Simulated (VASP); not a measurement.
# ZnS2 in VASP: a series of runs

ZnS2 is run at these levels: PBE; tasks: single point.

All numbers are computed with VASP 6.6.1; they aren't measurements. Logs are shortened: lines on timing, memory, paths and dates and some standing lists are left out, and cuts for length are marked.

## Step 1: The cell of the first run

The structure is tetragonal, space group I4/mmm (No. 139). Conventional cell: a = 4.689 Å, b = 4.689 Å, c = 4.975 Å, α = 90.00°, β = 90.00°, γ = 90.00°. Within 3.5 Å of Zn (site symmetry 4/mmm) lie 8 S at 2.65 Å. Within 3.3 Å of S (site symmetry -4m2) lie 2 S at 2.49 Å and 4 Zn at 2.65 Å.

## Step 2: Single point, PBE

Input file INCAR:

```
SYSTEM = ZnS2
  ALGO = Normal
  EDIFF = 1E-6
  ENCUT = 520
  GGA = PE
  ISIF = 2
  ISMEAR = 0
  LASPH = .True.
  LCHARG = .False.
  LREAL = .False.
  LWAVE = .False.
  NBANDS = 33
  NELM = 100
  PREC = Accurate
  SIGMA = 0.1
```

Input file KPOINTS:

```
k-points
0
Gamma
  4 4 4
  0 0 0
```

Input file POSCAR:

```
ZnS2
1.0
    4.6891792923      0.0000000000      0.0000000000
    0.0000000000      4.6891792923      0.0000000000
    0.0000000000      0.0000000000      4.9753539838
Zn S
2 4
Direct
    0.5000000000      0.5000000000      0.0000000000
    0.0000000000      0.0000000000      0.5000000000
    0.0000000000      0.5000000000      0.7500111106
    0.5000000000      0.0000000000      0.7500111106
    0.0000000000      0.5000000000      0.2499888894
    0.5000000000      0.0000000000      0.2499888894
```

Potentials or basis: VASP PAW PBE potentials, release 64 (Zn, S).

The run is started by

```
cat potpaw_PBE.64/Zn/POTCAR potpaw_PBE.64/S/POTCAR > POTCAR
mpirun -np 1 vasp_std > vasp.out
```

OUTCAR:

```text
SYSTEM = ZnS2
   EDIFF = 1E-6
   ENCUT = 520
   GGA = PE
   ISIF = 2
   ISMEAR = 0
   LASPH = .True.
   LREAL = .False.
   NELM = 100
   PREC = Accurate

 ion  position               nearest neighbor table
   1  0.500  0.500  0.000-   3 2.65   4 2.65   5 2.65   6 2.65   4 2.65   6 2.65   3 2.65   5 2.65

   2  0.000  0.000  0.500-   3 2.65   4 2.65   5 2.65   6 2.65   3 2.65   5 2.65   4 2.65   6 2.65

   3  0.000  0.500  0.750-   5 2.49   5 2.49   1 2.65   1 2.65   2 2.65   2 2.65
   4  0.500  0.000  0.750-   6 2.49   6 2.49   1 2.65   1 2.65   2 2.65   2 2.65
   5  0.000  0.500  0.250-   3 2.49   3 2.49   1 2.65   1 2.65   2 2.65   2 2.65
   6  0.500  0.000  0.250-   4 2.49   4 2.49   1 2.65   1 2.65   2 2.65   2 2.65

  LATTYP: Found a simple tetragonal cell.
 ALAT       =     4.6891792923
 C/A-ratio  =     1.0610287374

  Lattice vectors:

 A1 = (   4.6891792923,   0.0000000000,   0.0000000000)
 A2 = (   0.0000000000,   4.6891792923,   0.0000000000)
 A3 = (   0.0000000000,   0.0000000000,   4.9753539838)

Analysis of symmetry for initial positions (statically):
=====================================================================
 Subroutine PRICEL returns:
 Original cell was already a primitive cell.

 Routine SETGRP: Setting up the symmetry group for a
 simple tetragonal supercell.

 Subroutine GETGRP returns: Found 16 space group operations
 (whereof 16 operations were pure point group operations)
 out of a pool of 16 trial point group operations.

The static configuration has the point symmetry D_4h.

Analysis of symmetry for dynamics (positions and initial velocities):
=====================================================================
 Subroutine PRICEL returns:
 Original cell was already a primitive cell.

 Routine SETGRP: Setting up the symmetry group for a
 simple tetragonal supercell.

 Subroutine GETGRP returns: Found 16 space group operations
 (whereof 16 operations were pure point group operations)
 out of a pool of 16 trial point group operations.

The dynamic configuration has the point symmetry D_4h.

 Subroutine INISYM returns: Found 16 space group operations
 (whereof 16 operations are pure point group operations),
 and found     1 'primitive' translations

[... 93 lines left out ...]
   ENCUT  =  520.0 eV  38.22 Ry    6.18 a.u.   8.72  8.72  9.25*2*pi/ulx,y,z
   NELM   =    100;   NELMIN=  2; NELMDL= -5     # of ELM steps
   EDIFF  = 0.1E-05   stopping-criterion for ELM
   LREAL  =      F    real-space projection
   EDIFFG = 0.1E-04   stopping-criterion for IOM
   NSW    =      0    number of steps for IOM
   IBRION =     -1    ionic relax: 0-MD 1-quasi-New 2-CG
   NFREE  =      0    steps in history (QN), initial steepest desc. (CG)
   ISIF   =      2    stress and relaxation
   ISYM   =      2    0-nonsym 1-usesym 2-fastsym
   POTIM  = 0.5000    time-step for ionic-motion
   TEBEG  =    0.0;   TEEND  =   0.0 temperature during run
   PSTRESS=    0.0 pullay stress
   NELECT =      48.0000    total number of electrons
   NUPDOWN=      -1.0000    fix difference up-down
   EMIN   =  10.00;   EMAX   =-10.00  energy-range for DOS
   EFERMI =   0.00;   METHOD = LEGACY
   ISMEAR =     0;   SIGMA  =   0.10  broadening in eV -4-tet -1-fermi 0-gaus
   EFERMI_NEDOS =   21; number of points for ismear=-14 and -15
   IALGO  =     38    algorithm
   IMIX   =      4    mixing-type and parameters
     AMIX     =   0.40;   BMIX     =  1.00
     AMIX_MAG =   1.60;   BMIX_MAG =  1.00
  volume/ion in A,a.u.               =      18.23       123.04
  Fermi-wavevector in a.u.,A,eV,Ry     =   1.243988  2.350796 21.055083  1.547505
  Thomas-Fermi vector in A             =   2.378274
   LORBIT       =      0    0 simple, 1 ext, 2 COOP (PROOUT), +10 PAW based schemes
   GGA     = PE    functional components
   LHFCALC =     F    Hartree Fock is set to
   AEXX    =    0.0000 exact exchange contribution
   IVDW    =     0    specifies the selected vdW correction
   LEPSILON=     F    determine dielectric tensor
   LRPA    =     F    only Hartree local field effects (RPA)
 non-spin polarized calculation
 Gauss-broadening in eV      SIGMA  =   0.10
  energy-cutoff  :      520.00
  volume of cell :      109.40
 maximum number of plane-waves:      2994
 NGX is ok and might be reduce to    36
   NGX = 17   NGY = 17   NGZ = 19

 number of electron      47.9999995 magnetization

 Free energy of the ion-electron system (eV)
  ---------------------------------------------------
  ext. energy  EPLUGINS =         0.00000000
  ---------------------------------------------------
  free energy    TOTEN  =       -18.27501698 eV

  energy without entropy =      -18.27191889  energy(sigma->0) =      -18.27346793

 E-fermi :   4.3378     XC(G=0): -10.2031

 val. band max:        4.1123363573   @ k =   0.5000   0.5000   0.5000
 cond. band min:       4.3866707289   @ k =   0.0000   0.0000   0.2500
 fundamental gap:      0.2743343716
 Fermi energy:         4.3377669864

 k-point     1 :       0.0000    0.0000    0.0000
  band No.  band energies     occupation
      1     -10.8260      2.00000
      2      -9.2956      2.00000
      3      -7.0273      2.00000
      4      -5.5761      2.00000
      5      -3.4986      2.00000
      6      -3.1577      2.00000
[... 637 lines left out ...]
     32      10.2923      0.00000
     33      12.1480      0.00000

------------------------ aborting loop because EDIFF is reached ----------------------------------------

  FORCE on cell =-STRESS in cart. coord.  units (eV):
  Direction    XX          YY          ZZ          XY          YZ          ZX
  --------------------------------------------------------------------------------------
  -------------------------------------------------------------------------------------
  Total        0.0373517      0.0373517      0.0331080      0.0000000      0.0000000     -0.0000000
  in kB        0.5470203      0.5470203      0.4848710      0.0000000      0.0000000     -0.0000000
  external PRESSURE =       0.5263039 kB  Pullay stress =       0.0000000 kB

 VOLUME and BASIS-vectors are now :
 -----------------------------------------------------------------------------
  energy-cutoff  :      520.00
  volume of cell :      109.40
      direct lattice vectors                 reciprocal lattice vectors
     4.689179292  0.000000000  0.000000000     0.213256934  0.000000000  0.000000000
     0.000000000  4.689179292  0.000000000     0.000000000  0.213256934  0.000000000
     0.000000000  0.000000000  4.975353984     0.000000000  0.000000000  0.200990724

 POSITION                                       TOTAL-FORCE (eV/Angst)
 -----------------------------------------------------------------------------------
      2.34459      2.34459      0.00000        -0.000000      0.000000     -0.000000
      0.00000      0.00000      2.48768        -0.000000      0.000000     -0.000000
      0.00000      2.34459      3.73157         0.000000     -0.000000     -0.000533
      2.34459      0.00000      3.73157         0.000000      0.000000     -0.000533
      0.00000      2.34459      1.24378        -0.000000     -0.000000      0.000533
      2.34459      0.00000      1.24378        -0.000000      0.000000      0.000533
 -----------------------------------------------------------------------------------
    total drift:                                0.000000      0.000000      0.000000

  FREE ENERGIE OF THE ION-ELECTRON SYSTEM (eV)
  ---------------------------------------------------
  free  energy   TOTEN  =       -18.2750169800 eV

  energy  without entropy=      -18.2719188855  energy(sigma->0) =      -18.27346793
```

OSZICAR:

```text
N       E                     dE             d eps       ncg     rms          rms(c)
DAV:   1     0.368054377766E+03    0.36805E+03   -0.21783E+04  1188   0.164E+03
DAV:   2     0.250070596980E+02   -0.34305E+03   -0.32238E+03  1229   0.370E+02
DAV:   3    -0.176302167792E+02   -0.42637E+02   -0.40784E+02  1447   0.125E+02
DAV:   4    -0.191443831104E+02   -0.15142E+01   -0.15028E+01  1405   0.236E+01
DAV:   5    -0.191764476906E+02   -0.32065E-01   -0.32028E-01  1457   0.344E+00    0.162E+01
DAV:   6    -0.183299931054E+02    0.84645E+00   -0.15762E+00  1688   0.340E+01    0.108E+01
DAV:   7    -0.182825042234E+02    0.47489E-01   -0.11612E+00  1378   0.620E+00    0.286E+00
DAV:   8    -0.182768010103E+02    0.57032E-02   -0.41078E-02  1386   0.166E+00    0.637E-01
DAV:   9    -0.182748461222E+02    0.19549E-02   -0.13879E-02  1594   0.128E+00    0.112E-01
DAV:  10    -0.182749127588E+02   -0.66637E-04   -0.10017E-03  1514   0.465E-01    0.427E-02
DAV:  11    -0.182750077053E+02   -0.94947E-04   -0.24501E-04  1302   0.112E-01    0.233E-02
DAV:  12    -0.182750153059E+02   -0.76006E-05   -0.18752E-05  1592   0.347E-02    0.671E-03
DAV:  13    -0.182750168271E+02   -0.15212E-05   -0.47127E-06  1250   0.229E-02    0.173E-03
DAV:  14    -0.182750169800E+02   -0.15297E-06   -0.56724E-07   873   0.139E-02
   1 F= -.18275017E+02 E0= -.18273468E+02  d E =-.309809E-02
```

Run time: 43 s. Hardware: 1 thread of Intel Xeon Platinum 8488C (Sapphire Rapids), shared host; peak memory 0.23 GiB.

Results:

| Property | Result |
| --- | --- |
| Free energy | -18.2750 eV |
| Pressure | 0.1 GPa |
| Band gap on the k mesh | zero (band 24 reaches 5.16 eV, above the bottom of band 25 at 2.97 eV) |

## Step 3: Single point, PBE

This run uses another cell than the first one, of 20.50 Å³/atom, 1.124 times its volume.

Input file INCAR:

```
SYSTEM = ZnS2
PREC = Accurate
ENCUT = 520
EDIFF = 1E-7
ISMEAR = 0
SIGMA = 0.1
LREAL = .False.
LASPH = .True.
NELM = 60
ALGO = Normal
ISIF = 2
LWAVE = .False.
LCHARG = .True.
GGA = PE
LELF = .True.
LVHAR = .True.
NBANDS = 33
```

Input file KPOINTS:

```
regular mesh
0
Gamma
  4 4 4
  0 0 0
```

Input file POSCAR:

```
ZnS2
1.0
    5.4639073800      0.0000000000      0.0000000000
    0.0000000000      5.4639073800      0.0000000000
    0.0000000000      0.0000000000      4.1198698900
Zn S
2 4
Direct
    0.5000000000      0.5000000000      0.0000000000
    0.0000000000      0.0000000000      0.5000000000
    0.0000000000      0.5000000000      0.7484760600
    0.5000000000      0.0000000000      0.7484760600
    0.0000000000      0.5000000000      0.2515239400
    0.5000000000      0.0000000000      0.2515239400
```

Potentials or basis: VASP PAW PBE potentials, release 64 (Zn, S).

The run is started by

```
cat potpaw_PBE.64/Zn/POTCAR potpaw_PBE.64/S/POTCAR > POTCAR
mpirun -np 1 vasp_std > vasp.out
```

OUTCAR:

```text
SYSTEM = ZnS2
   PREC = Accurate
   ENCUT = 520
   EDIFF = 1E-7
   ISMEAR = 0
   LREAL = .False.
   LASPH = .True.
   NELM = 60
   ISIF = 2
   GGA = PE

 ion  position               nearest neighbor table
   1  0.500  0.500  0.000-
   2  0.000  0.000  0.500-   3 2.92   4 2.92   5 2.92   6 2.92   3 2.92   5 2.92   4 2.92   6 2.92

   3  0.000  0.500  0.748-   5 2.05   5 2.07   2 2.92   2 2.92
   4  0.500  0.000  0.748-   6 2.05   6 2.07   2 2.92   2 2.92
   5  0.000  0.500  0.252-   3 2.05   3 2.07   2 2.92   2 2.92
   6  0.500  0.000  0.252-   4 2.05   4 2.07   2 2.92   2 2.92

  LATTYP: Found a simple tetragonal cell.
 ALAT       =     5.4639073800
 C/A-ratio  =     0.7540153234

  Lattice vectors:

 A1 = (   5.4639073800,   0.0000000000,   0.0000000000)
 A2 = (   0.0000000000,   5.4639073800,   0.0000000000)
 A3 = (   0.0000000000,   0.0000000000,   4.1198698900)

Analysis of symmetry for initial positions (statically):
=====================================================================
 Subroutine PRICEL returns:
 Original cell was already a primitive cell.
[... 175 lines left out ...]
 cond. band min:       3.6747763892   @ k =   0.2500   0.2500   0.0000
 fundamental gap:      0.0660016614
 Fermi energy:         3.6301007960

 k-point     1 :       0.0000    0.0000    0.0000
  band No.  band energies     occupation
      1     -13.4159      2.00000
      2     -13.0395      2.00000
      3      -5.5763      2.00000
      4      -5.4245      2.00000
      5      -5.3546      2.00000
      6      -4.9866      2.00000
[... 637 lines left out ...]
     32       7.8364      0.00000
     33       8.6910      0.00000

------------------------ aborting loop because EDIFF is reached ----------------------------------------

  FORCE on cell =-STRESS in cart. coord.  units (eV):
  Direction    XX          YY          ZZ          XY          YZ          ZX
  --------------------------------------------------------------------------------------
  -------------------------------------------------------------------------------------
  Total       -2.4359062     -2.4359062     12.9754490      0.0000000      0.0000000     -0.0000000
  in kB      -31.7307972    -31.7307972    169.0218370      0.0000000      0.0000000     -0.0000000
  external PRESSURE =      35.1867475 kB  Pullay stress =       0.0000000 kB

 VOLUME and BASIS-vectors are now :
 -----------------------------------------------------------------------------
  energy-cutoff  :      520.00
  volume of cell :      123.00
      direct lattice vectors                 reciprocal lattice vectors
     5.463907380  0.000000000  0.000000000     0.183019208  0.000000000  0.000000000
     0.000000000  5.463907380  0.000000000     0.000000000  0.183019208  0.000000000
     0.000000000  0.000000000  4.119869890     0.000000000  0.000000000  0.242726112

 POSITION                                       TOTAL-FORCE (eV/Angst)
 -----------------------------------------------------------------------------------
      2.73195      2.73195      0.00000         0.000000     -0.000000      0.000000
      0.00000      0.00000      2.05993         0.000000     -0.000000      0.000000
      0.00000      2.73195      3.08362        -0.000000      0.000000     -0.320195
      2.73195      0.00000      3.08362         0.000000     -0.000000     -0.320195
      0.00000      2.73195      1.03625         0.000000      0.000000      0.320195
      2.73195      0.00000      1.03625        -0.000000     -0.000000      0.320195
 -----------------------------------------------------------------------------------
    total drift:                                0.000000     -0.000000     -0.000000

  FREE ENERGIE OF THE ION-ELECTRON SYSTEM (eV)
  ---------------------------------------------------
  free  energy   TOTEN  =       -14.5930538301 eV

  energy  without entropy=      -14.5675953855  energy(sigma->0) =      -14.58032461
```

OSZICAR:

```text
N       E                     dE             d eps       ncg     rms          rms(c)
DAV:   1     0.372683571039E+03    0.37268E+03   -0.21326E+04  1188   0.159E+03
DAV:   2     0.297739144448E+02   -0.34291E+03   -0.32191E+03  1236   0.362E+02
DAV:   3    -0.136878070195E+02   -0.43462E+02   -0.41789E+02  1438   0.125E+02
DAV:   4    -0.152684506767E+02   -0.15806E+01   -0.15359E+01  1387   0.237E+01
DAV:   5    -0.153095131453E+02   -0.41062E-01   -0.40951E-01  1530   0.362E+00    0.265E+01
DAV:   6    -0.146193868419E+02    0.69013E+00   -0.16980E+00  1734   0.273E+01    0.134E+01
DAV:   7    -0.145981029748E+02    0.21284E-01   -0.51347E-01  1544   0.992E+00    0.506E+00
DAV:   8    -0.145920064784E+02    0.60965E-02   -0.87037E-02  1544   0.380E+00    0.300E-01
DAV:   9    -0.145929299311E+02   -0.92345E-03   -0.12629E-02  1405   0.613E-01    0.127E-01
DAV:  10    -0.145930431710E+02   -0.11324E-03   -0.74694E-04  1484   0.391E-01    0.386E-02
DAV:  11    -0.145930414558E+02    0.17152E-05   -0.13467E-04  1541   0.241E-01    0.202E-02
DAV:  12    -0.145930505824E+02   -0.91266E-05   -0.34076E-05  1589   0.600E-02    0.101E-02
DAV:  13    -0.145930538785E+02   -0.32960E-05   -0.94601E-06  1422   0.423E-02    0.326E-03
DAV:  14    -0.145930538301E+02    0.48410E-07   -0.84938E-07  1482   0.134E-02
   1 F= -.14593054E+02 E0= -.14580325E+02  d E =-.254584E-01
```

Wall time 62 s (1 thread of Intel Xeon Platinum 8488C (Sapphire Rapids), shared host); peak memory 0.25 GiB.

What came out:

```
Free energy            : -14.5931 eV
Pressure               : 3.5 GPa
Largest force          : 0.320 eV/Å
Band gap on the k mesh : zero (band 24 reaches 4.61 eV, above the bottom of band 25 at 2.83 eV)
```

Forces in eV/Å, atoms in the order of the input:
```
Zn   0.000  0.000  0.000
Zn   0.000  0.000  0.000
S    0.000  0.000 -0.320
S    0.000  0.000 -0.320
S    0.000  0.000  0.320
S    0.000  0.000  0.320
```

Caveat: the k points lie up to 0.38 Å⁻¹ apart.
